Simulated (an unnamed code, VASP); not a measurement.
One calculation of CaIrN2, two programs

```xyz
4
Lattice="1.6263 0.9389 4.9304 -1.6263 0.9389 4.9304 0.0000 -1.8778 4.9304" Properties=species:S:1:pos:R:3 pbc="T T T"
Ca    0.0000    0.0000    0.0000
Ir    0.0000    0.0000    7.3955
N     0.0000    0.0000   11.3764
N     0.0000    0.0000    3.4147
```

Alike in both runs: functional PBEsol; k mesh 8 × 8 × 8; no spin polarisation.

The unnamed code relaxed the structure, and its values are those at the end. VASP's run is a single point on that final structure, the one shown.

|  | VASP | unnamed code |
| --- | --- | --- |
| version | VASP 6.6.1 | unnamed code |
| potentials or method | VASP PAW PBE potentials, release 64 (Ca_sv, Ir, N), cutoff 520 eV | plane waves, PAW |
| occupations | methfessel-paxton of order 1, width 0.1 eV | cold |
| valence electrons in the cell | 29 | 37 |

```csv
,VASP,unnamed code,unnamed code less VASP
pressure (GPa),1.5,0.0,-1.58
rms of the force components (eV/Å),0.029,0.000,-0.0291
```

VASP's potentials were made for PBE, not for PBEsol. VASP's potentials hold 29 valence electrons a cell and the unnamed code's 37, so a difference there can come from the potentials and not from the codes.

Neither program's run includes spin-orbit coupling.
